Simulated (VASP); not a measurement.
# Sc2Ta (P-3m1) in VASP: notebook

The runs below take Sc2Ta through single point, with PBE.

Everything below comes from runs of VASP 6.6.1. Logs are shortened: lines on timing, memory, paths and dates and some standing lists are left out, and cuts for length are marked.

## Step 1: The cell of the first run

The structure is trigonal, space group P-3m1 (No. 164). Conventional cell: a = 3.116 Å, b = 3.116 Å, c = 7.793 Å, α = 90.00°, β = 90.00°, γ = 120.00°. Sc (site symmetry 3m) has 3 Ta at 3.04 Å and 9 Sc at 3.12 to 3.41 Å within 4.0 Å. Within 4.0 Å of Ta (site symmetry -3m) lie 6 Sc at 3.04 Å and 6 Ta at 3.12 Å.

The cell was generated, and may not be a known phase.

## Step 2: Single point, PBE, collinear spin

The input, INCAR:

```
ALGO = Normal ; EDIFF = 1E-6
ENCUT = 500 ; GGA = PE
GGA_COMPAT = False ; ISIF = 2
ISMEAR = 0 ; ISPIN = 2
LASPH = True ; LCHARG = False
LMAXMIX = 4 ; LORBIT = 11
LREAL = False ; LWAVE = False
MAGMOM = 1 1 0 ; NBANDS = 28
NELM = 200 ; PREC = Accurate
SIGMA = 0.1
```

The input, KPOINTS:

```
k-points
0
Gamma
  6 6 2
```

The input, POSCAR:

```
Sc2Ta
1.0
    3.1160781146      0.0000000000      0.0000000000
   -1.5580390573      2.6986028074      0.0000000000
    0.0000000000      0.0000000000      7.7930824271
Sc Ta
2 1
Direct
    0.3333333333      0.6666666667      0.3139507604
    0.6666666667      0.3333333333      0.6860492396
    0.0000000000      0.0000000000      0.0000000000
```

Potentials or basis: VASP PAW PBE potentials, release 64 (Sc_sv, Ta_pv).

The run is started by

```sh
$ cat potpaw_PBE.64/Sc_sv/POTCAR potpaw_PBE.64/Ta_pv/POTCAR > POTCAR
$ mpirun -np 1 vasp_std > vasp.out
```

OUTCAR:

```text
EDIFF = 1E-6
   ENCUT = 500
   GGA = PE
   ISIF = 2
   ISMEAR = 0
   ISPIN = 2
   LASPH = True
   LORBIT = 11
   LREAL = False
   NELM = 200
   PREC = Accurate

 ion  position               nearest neighbor table
   1  0.333  0.667  0.314-   3 3.04   3 3.04   3 3.04   2 3.41   2 3.41   2 3.41
   2  0.667  0.333  0.686-   3 3.04   3 3.04   3 3.04   1 3.41   1 3.41   1 3.41
   3  0.000  0.000  0.000-   1 3.04   2 3.04   1 3.04   2 3.04   2 3.04   1 3.04

  LATTYP: Found a hexagonal cell.
 ALAT       =     3.1160781146
 C/A-ratio  =     2.5009265302

  Lattice vectors:

 A1 = (   3.1160781146,   0.0000000000,   0.0000000000)
 A2 = (  -1.5580390573,   2.6986028074,   0.0000000000)
 A3 = (   0.0000000000,   0.0000000000,   7.7930824271)

Analysis of symmetry for initial positions (statically):
=====================================================================
 Subroutine PRICEL returns:
 Original cell was already a primitive cell.

 Routine SETGRP: Setting up the symmetry group for a
 hexagonal supercell.

 Subroutine GETGRP returns: Found 12 space group operations
 (whereof 12 operations were pure point group operations)
 out of a pool of 24 trial point group operations.

The static configuration has the point symmetry D_3d.

Analysis of symmetry for dynamics (positions and initial velocities):
=====================================================================
 Subroutine PRICEL returns:
 Original cell was already a primitive cell.

 Routine SETGRP: Setting up the symmetry group for a
 hexagonal supercell.

 Subroutine GETGRP returns: Found 12 space group operations
 (whereof 12 operations were pure point group operations)
 out of a pool of 24 trial point group operations.

The dynamic configuration has the point symmetry D_3d.

Analysis of structural, dynamic, and magnetic symmetry:
=====================================================================
 Subroutine PRICEL returns:
 Original cell was already a primitive cell.

 Routine SETGRP: Setting up the symmetry group for a
 hexagonal supercell.

 Subroutine GETGRP returns: Found 12 space group operations
 (whereof 12 operations were pure point group operations)
 out of a pool of 24 trial point group operations.

The overall configuration has the point symmetry D_3d.

 Subroutine INISYM returns: Found 12 space group operations
 (whereof 12 operations are pure point group operations),
 and found     1 'primitive' translations

----------------------------------------------------------------------------------------

                                     Primitive cell

  volume of cell :      65.5325

  direct lattice vectors                    reciprocal lattice vectors
     3.116078115  0.000000000  0.000000000     0.320916217  0.185281064  0.000000000
    -1.558039057  2.698602807  0.000000000     0.000000000  0.370562128  0.000000000
     0.000000000  0.000000000  7.793082427     0.000000000  0.000000000  0.128318930

  length of vectors
     3.116078115  3.116078115  7.793082427     0.370562128  0.370562128  0.128318930

  position of ions in fractional coordinates (direct lattice)
     0.333333333  0.666666667  0.313950760
     0.666666667  0.333333333  0.686049240
     0.000000000  0.000000000  0.000000000

  ion indices of the primitive-cell ions
   primitive index   ion index
                 1           1
                 2           2
                 3           3

----------------------------------------------------------------------------------------

 KPOINTS: k-points

Automatic generation of k-mesh.
 Grid dimensions read from file:
 generate k-points for:    6    6    2

 Generating k-lattice:

  Cartesian coordinates                     Fractional coordinates (reciprocal lattice)
     0.053486036  0.030880177  0.000000000     0.166666667  0.000000000  0.000000000
     0.000000000  0.061760355  0.000000000     0.000000000  0.166666667  0.000000000
     0.000000000  0.000000000  0.064159465     0.000000000  0.000000000  0.500000000

  Length of vectors
     0.061760355  0.061760355  0.064159465

  Shift w.r.t. Gamma in fractional coordinates (k-lattice)
     0.000000000  0.000000000  0.000000000

 Subroutine IBZKPT returns following result:
 ===========================================

 Found     14 irreducible k-points:

 Following reciprocal coordinates:
            Coordinates               Weight
  0.000000  0.000000  0.000000      1.000000
  0.166667  0.000000  0.000000      6.000000
  0.333333  0.000000  0.000000      6.000000
  0.500000  0.000000  0.000000      3.000000
  0.166667  0.166667  0.000000      6.000000
  0.333333  0.166667  0.000000     12.000000
  0.333333  0.333333  0.000000      2.000000
  0.000000  0.000000  0.500000      1.000000
  0.166667  0.000000  0.500000      6.000000
  0.333333  0.000000  0.500000      6.000000
  0.500000  0.000000  0.500000      3.000000
  0.166667  0.166667  0.500000      6.000000
  0.333333  0.166667  0.500000     12.000000
  0.333333  0.333333  0.500000      2.000000
   k-points           NKPTS =     14   k-points in BZ     NKDIM =     14   number of bands    NBANDS=     28
   number of dos      NEDOS =    301   number of ions     NIONS =      3
   total plane-waves  NPLWV =  34560
   dimension x,y,z NGX =    24 NGY =   24 NGZ =   60
   dimension x,y,z NGXF=    48 NGYF=   48 NGZF=  120
   ions per type =               2   1
   NGX,Y,Z   is equivalent  to a cutoff of  12.80, 12.80, 12.80 a.u.
   NGXF,Y,Z  is equivalent  to a cutoff of  25.61, 25.61, 25.60 a.u.
 SYSTEM =  unknown system
   PREC   = accura    normal or accurate (medium, high low for compatibility)
   ISTART =      0    job   : 0-new  1-cont  2-samecut
   ICHARG =      2    charge: 1-file 2-atom 10-const
   ISPIN  =      2    spin polarized calculation?
   LNONCOLLINEAR =      F non collinear calculations
   LSORBIT =      F    spin-orbit coupling
   LASPH  =      T    aspherical Exc in radial PAW
   ENCUT  =  500.0 eV  36.75 Ry    6.06 a.u.   5.68  5.68 14.21*2*pi/ulx,y,z
   NELM   =    200;   NELMIN=  2; NELMDL= -5     # of ELM steps
   EDIFF  = 0.1E-05   stopping-criterion for ELM
   LREAL  =      F    real-space projection
[... 7 lines left out ...]
   TEBEG  =    0.0;   TEEND  =   0.0 temperature during run
   PSTRESS=    0.0 pullay stress
   NELECT =      33.0000    total number of electrons
   NUPDOWN=      -1.0000    fix difference up-down
   EMIN   =  10.00;   EMAX   =-10.00  energy-range for DOS
   EFERMI =   0.00;   METHOD = LEGACY
   ISMEAR =     0;   SIGMA  =   0.10  broadening in eV -4-tet -1-fermi 0-gaus
   EFERMI_NEDOS =   21; number of points for ismear=-14 and -15
   IALGO  =     38    algorithm
   IMIX   =      4    mixing-type and parameters
     AMIX     =   0.40;   BMIX     =  1.00
     AMIX_MAG =   1.60;   BMIX_MAG =  1.00
  volume/ion in A,a.u.               =      21.84       147.41
  Fermi-wavevector in a.u.,A,eV,Ry     =   1.302449  2.461271 23.080550  1.696373
  Thomas-Fermi vector in A             =   2.433516
   LORBIT       =     11    0 simple, 1 ext, 2 COOP (PROOUT), +10 PAW based schemes
   GGA     = PE    functional components
   LHFCALC =     F    Hartree Fock is set to
   AEXX    =    0.0000 exact exchange contribution
   IVDW    =     0    specifies the selected vdW correction
   LEPSILON=     F    determine dielectric tensor
   LRPA    =     F    only Hartree local field effects (RPA)
 spin polarized calculation
 Gauss-broadening in eV      SIGMA  =   0.10
  energy-cutoff  :      500.00
  volume of cell :       65.53
 maximum number of plane-waves:      1678
 NGX is ok and might be reduce to    24

 number of electron      33.0000007 magnetization       0.0006391

 Free energy of the ion-electron system (eV)
  ---------------------------------------------------
  ext. energy  EPLUGINS =         0.00000000
  ---------------------------------------------------
  free energy    TOTEN  =       -23.77278940 eV

  energy without entropy =      -23.74656416  energy(sigma->0) =      -23.75967678

 E-fermi :   4.5081     XC(G=0): -10.7786

 val. band max:        4.4713063133   @ k =   0.3333   0.1667   0.0000
 cond. band min:       4.5294763559   @ k =   0.3333   0.0000   0.0000
 fundamental gap:      0.0581700426
 Fermi energy:         4.5081428496

 spin component 1

 k-point     1 :       0.0000    0.0000    0.0000
  band No.  band energies     occupation
      1     -44.7568      1.00000
      2     -44.7397      1.00000
      3     -29.9615      1.00000
      4     -29.5573      1.00000
      5     -29.5573      1.00000
      6     -23.4599      1.00000
[... 20 lines left out ...]
     27       8.0326      0.00000
     28       8.5442      0.00000
[... 373 lines left out ...]
 k-point    14 :       0.3333    0.3333    0.5000
  band No.  band energies     occupation
      1     -44.6682      1.00000
      2     -44.6682      1.00000
      3     -29.9064      1.00000
      4     -29.9064      1.00000
      5     -29.8780      1.00000
      6     -23.5007      1.00000
[... 20 lines left out ...]
     27      10.8875      0.00000
     28      11.0125      0.00000
 Fermi energy:         4.5081428496

 spin component 2

 k-point     1 :       0.0000    0.0000    0.0000
  band No.  band energies     occupation
      1     -44.7568      1.00000
      2     -44.7397      1.00000
      3     -29.9614      1.00000
      4     -29.5572      1.00000
      5     -29.5572      1.00000
      6     -23.4599      1.00000
[... 20 lines left out ...]
     27       8.0327      0.00000
     28       8.5443      0.00000
[... 373 lines left out ...]
 k-point    14 :       0.3333    0.3333    0.5000
  band No.  band energies     occupation
      1     -44.6682      1.00000
      2     -44.6682      1.00000
      3     -29.9063      1.00000
      4     -29.9063      1.00000
      5     -29.8779      1.00000
      6     -23.5007      1.00000
[... 20 lines left out ...]
     27      10.8877      0.00000
     28      11.0128      0.00000

------------------------ aborting loop because EDIFF is reached ----------------------------------------

  FORCE on cell =-STRESS in cart. coord.  units (eV):
  Direction    XX          YY          ZZ          XY          YZ          ZX
  --------------------------------------------------------------------------------------
  -------------------------------------------------------------------------------------
  Total        0.0695030      0.0695030     -0.2551631      0.0000000     -0.0000000     -0.0000000
  in kB        1.6992509      1.6992509     -6.2383796      0.0000000     -0.0000000     -0.0000000
  external PRESSURE =      -0.9466259 kB  Pullay stress =       0.0000000 kB

 VOLUME and BASIS-vectors are now :
 -----------------------------------------------------------------------------
  energy-cutoff  :      500.00
  volume of cell :       65.53
      direct lattice vectors                 reciprocal lattice vectors
     3.116078115  0.000000000  0.000000000     0.320916217  0.185281064  0.000000000
    -1.558039057  2.698602807  0.000000000     0.000000000  0.370562128  0.000000000
     0.000000000  0.000000000  7.793082427     0.000000000  0.000000000  0.128318930

 POSITION                                       TOTAL-FORCE (eV/Angst)
 -----------------------------------------------------------------------------------
     -0.00000      1.79907      2.44664         0.000000     -0.000000      0.044764
      1.55804      0.89953      5.34644        -0.000000      0.000000     -0.044764
      0.00000      0.00000      0.00000        -0.000000      0.000000      0.000000
 -----------------------------------------------------------------------------------
    total drift:                                0.000000     -0.000000     -0.000000

  FREE ENERGIE OF THE ION-ELECTRON SYSTEM (eV)
  ---------------------------------------------------
  free  energy   TOTEN  =       -23.7727894001 eV

  energy  without entropy=      -23.7465641611  energy(sigma->0) =      -23.75967678

 total charge

# of ion       s       p       d       tot
------------------------------------------
    1        2.282   6.132   1.076   9.490
    2        2.282   6.132   1.076   9.490
    3        0.369   6.127   2.208   8.704
--------------------------------------------------
tot          4.932  18.390   4.360  27.683

 magnetization (x)

# of ion       s       p       d       tot
------------------------------------------
    1        0.000   0.000   0.000   0.000
    2        0.000   0.000   0.000   0.000
    3       -0.000   0.000   0.000   0.000
--------------------------------------------------
tot         -0.000   0.000   0.000   0.000
```

It took 68 s on 1 thread of Intel Xeon 8481C, shared host; peak memory 0.22 GiB.

Results:

| Property | Result |
| --- | --- |
| Free energy | -23.7728 eV |
| Pressure | -0.1 GPa |
| Largest force | 0.045 eV/Å |
| Net moment | 0.00 μB per cell |
| Valence electrons inside the program's atomic spheres | Sc 9.49; Ta 8.70 |

Forces in eV/Å, atoms in the order of the input:
```
Sc   0.000  0.000  0.045
Sc   0.000  0.000 -0.045
Ta   0.000  0.000  0.000
```

Caveat: the k points lie up to 0.40 Å⁻¹ apart; spin-orbit coupling is left out, which moves the levels of the heavy elements.

## Step 3: Single point, PBE

The input, INCAR:

```
SYSTEM = Sc2Ta
  ALGO = Normal
  EDIFF = 1E-6
  ENCUT = 500
  GGA = PE
  GGA_COMPAT = .FALSE.
  ISIF = 2
  ISMEAR = 0
  LASPH = .TRUE.
  LCHARG = .TRUE.
  LELF = .TRUE.
  LREAL = .FALSE.
  LVHAR = .TRUE.
  LWAVE = .FALSE.
  NBANDS = 24
  NELM = 120
  PREC = Accurate
  SIGMA = 0.2
```

The input, KPOINTS:

```
k-points
0
G
  7 7 4
  0 0 0
```

The input, POSCAR:

```
Sc2Ta
1.0
    3.1160781146     -0.0000000029      0.0000000000
   -1.5580390548      2.6986028089      0.0000000000
    0.0000000000      0.0000000000      7.7930824271
Sc Ta
2 1
Direct
    0.3333333333      0.6666666667      0.3139507604
    0.6666666667      0.3333333333      0.6860492396
    0.0000000000      0.0000000000      0.0000000000
```

Potentials or basis: VASP PAW PBE potentials, release 64 (Sc_sv, Ta_pv).

The run is started by

```sh
$ cat potpaw_PBE.64/Sc_sv/POTCAR potpaw_PBE.64/Ta_pv/POTCAR > POTCAR
$ mpirun -np 1 vasp_std > vasp.out
```

It took 46 s on 1 thread of Intel Xeon 8481C, shared host; peak memory 0.2 GiB.

It converged, with:

```
Free energy            : -23.8441 eV
Pressure               : -0.3 GPa
Largest force          : 0.005 eV/Å
Band gap on the k mesh : zero (an odd number of electrons rules out a gap without spin polarisation)
```

Forces on the atoms (eV/Å):
```
Sc   0.000  0.000 -0.005
Sc   0.000  0.000  0.005
Ta   0.000  0.000  0.000
```

Levels at points of the mesh, in eV from the Fermi level:
```csv
k point,band 14,band 15,band 16,band 17,band 18,band 19
"(0.00, 0.00, 0.00)",-3.08,-0.70,0.61,0.61,0.73,1.25
"(0.00, 0.00, 0.50)",-2.83,0.05,0.61,0.61,0.73,0.98
```

Caveat: spin-orbit coupling is left out, which moves the levels of the heavy elements.

The gap in the log of VASP goes by the Fermi energy; the results here count the filled bands.